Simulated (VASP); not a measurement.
Set up this calculation in VASP 6.6.1, as the native input.

- Task: electric field gradients
- Functional: r2SCAN
- Potentials or basis: VASP PAW PBE potentials, release 64 (Ba_sv, Ti_sv, O_h)
- Cutoff: 1100 eV
- k mesh: 6 × 6 × 6
- Occupations: fermi-dirac, width 0.02 eV
- Spin: no spin polarisation
- Dipole correction: no
- Further INCAR settings: ALGO = Normal; EDIFF = 1e-08; NBANDS = 28

Crystal: BaTiO3.

```
Ba Ti O
1.0
     3.99980    0.00000    0.00000
     0.00000    3.99980    0.00000
     0.00000    0.00000    4.01800
Ba Ti O
1 1 3
Direct
  0.00000 0.00000 0.00001
  0.50000 0.50000 0.48564
  0.50000 0.50000 0.02531
  0.50000 0.00000 0.51602
  0.00000 0.50000 0.51602
```

One way to write it, as run:

POSCAR

```
BaTiO3
1.0
    3.9998000000      0.0000000000      0.0000000000
    0.0000000000      3.9998000000      0.0000000000
    0.0000000000      0.0000000000      4.0180000000
Ba Ti O
1 1 3
Direct
    0.0000000000      0.0000000000      0.0000149102
    0.5000000000      0.5000000000      0.4856410271
    0.5000000000      0.5000000000      0.0253108651
    0.5000000000      0.0000000000      0.5160165988
    0.0000000000      0.5000000000      0.5160165988
```

INCAR.step1

```
SYSTEM = BaTiO3
PREC = Accurate
ENCUT = 1100
ISMEAR = -1
SIGMA = 0.02
LREAL = .FALSE.
LASPH = .TRUE.
NELM = 120
NBANDS = 28
GGA = PE
ALGO = Normal
EDIFF = 1E-5
LWAVE = .TRUE.
LCHARG = .FALSE.
GGA_COMPAT = .FALSE.
```

INCAR.step2

```
SYSTEM = BaTiO3
PREC = Accurate
ENCUT = 1100
EDIFF = 1E-8
ISMEAR = -1
SIGMA = 0.02
LREAL = .FALSE.
LASPH = .TRUE.
NELM = 120
ALGO = Normal
ISIF = 2
LWAVE = .FALSE.
LCHARG = .FALSE.
METAGGA = R2SCAN
LMIXTAU = .TRUE.
LEFG = .TRUE.
NBANDS = 28
ISTART = 1
GGA_COMPAT = .FALSE.
```

KPOINTS

```
regular mesh
0
G
  6 6 6
  0 0 0
```

Potentials or basis: VASP PAW PBE potentials, release 64 (Ba_sv, Ti_sv, O_h).

Command:

```sh
$ cat potpaw_PBE.64/Ba_sv/POTCAR potpaw_PBE.64/Ti_sv/POTCAR potpaw_PBE.64/O_h/POTCAR > POTCAR
$ cp INCAR.step1 INCAR
$ mpirun -np 1 vasp_std > vasp.out
$ cp INCAR.step2 INCAR
$ mpirun -np 1 vasp_std > vasp.out
```

Results of the run:

* Pressure: 2.0 GPa
* Largest force: 0.055 eV/Å
* Band gap on the k mesh: 2.20 eV (least direct gap 2.55 eV)
* Largest electric field gradient by atom: Ba -7.1; Ti -0.8; O +20.1, +32.3 (each value once) V/Å²

Caveat: without QUAD_EFG the Cq values of the log hold for a quadrupole moment of 1 mb, not for the nuclei; the PAW data sets were made with another functional, which shifts forces and pressure a little; spin-orbit coupling is left out, which moves the levels of the heavy elements.

Wall time 8.4 min on 1 thread of Intel(R) Xeon(R) 6975P-C (Granite Rapids), with other jobs on the host, peak memory 0.52 GiB.
